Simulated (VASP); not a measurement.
## Ag7Sn5: single point with PBE

System: Ag7Sn5.

```
Ag Sn
1.0
     8.32824   -0.09068    0.19413
    -0.09068    8.21693   -0.23783
     0.19413   -0.23783    8.29450
Ag Sn
14 10
Direct
  0.95065 0.70595 0.98118
  0.70254 0.76730 0.21665
  0.78012 0.89961 0.50671
  0.20328 0.98205 0.03877
  0.32836 0.96287 0.51517
  0.18976 0.59797 0.72866
  0.45737 0.19083 0.21535
  0.09061 0.85868 0.34265
  0.82417 0.49847 0.74274
  0.77853 0.04550 0.09920
  0.58593 0.58429 0.48372
  0.80175 0.40117 0.12414
  0.12319 0.27672 0.84722
  0.06518 0.89951 0.72083
  0.52879 0.40920 0.94660
  0.82535 0.13873 0.77821
  0.13492 0.44097 0.14654
  0.38257 0.35484 0.59524
  0.47578 0.07825 0.83791
  0.14114 0.19636 0.38330
  0.92727 0.58085 0.43395
  0.36984 0.69080 0.22966
  0.75258 0.24022 0.43386
  0.52685 0.71593 0.81959
```

```json
{
 "Program": "VASP 6.6.1",
 "Task": "single point",
 "Functional": "PBE",
 "Potentials or basis": "VASP PAW PBE potentials, release 64 (Ag, Sn_d)",
 "Cutoff": "400 eV",
 "k mesh": "1 × 1 × 1, shifted",
 "Occupations": "fermi-dirac, width 0.05 eV",
 "Spin": "no spin polarisation"
}
```

| Property | Result |
| --- | --- |
| Pressure | 0.9 GPa |
| Largest force | 1.224 eV/Å |

Forces on the atoms (eV/Å):
```
Ag   0.073  0.424  0.209
Ag  -0.184 -1.027 -0.129
Ag  -0.062  0.173  0.558
Ag  -0.013 -0.001  0.028
Ag   1.087  0.101  0.552
Ag  -0.152  0.046  0.144
Ag   0.259 -0.031 -0.169
Ag  -0.894 -0.076 -0.503
Ag  -0.049 -0.325  0.110
Ag   0.351  0.455 -0.096
Ag  -0.046  0.275 -0.240
Ag  -0.098  0.295 -0.134
Ag   0.056 -0.118 -0.365
Ag  -0.264  0.306  0.172
Sn   0.060 -0.278  0.219
Sn   0.088  0.143  0.126
Sn   0.199  0.010 -0.303
Sn  -0.212 -0.808  0.231
Sn  -0.578 -0.537 -0.188
Sn  -0.241 -0.116  0.196
Sn   0.305  0.009 -0.243
Sn   0.283  0.370  0.221
Sn   0.006 -0.078 -0.120
Sn   0.025  0.787 -0.276
```

Stress tensor (GPa, compression positive):
```
 1.29 -0.04 -0.27
-0.04  2.14 -1.52
-0.27 -1.52 -0.85
```

Levels at points of the mesh, in eV from the Fermi level:
| k point | band 143 | band 144 | band 145 | band 146 | band 147 | band 148 | band 149 | band 150 | band 151 | band 152 |
| --- | --- | --- | --- | --- | --- | --- | --- | --- | --- | --- |
| (0.25, 0.25, 0.25) | -0.95 | -0.62 | -0.53 | -0.46 | -0.06 | 0.06 | 0.33 | 0.74 | 0.88 | 1.05 |

Wall time 3.8 min on 1 thread of AMD EPYC 7R13, on a shared host, peak memory 0.39 GiB.

Caveat: the atoms stand as in a frame of molecular dynamics; spin-orbit coupling is left out, which moves the levels of the heavy elements.
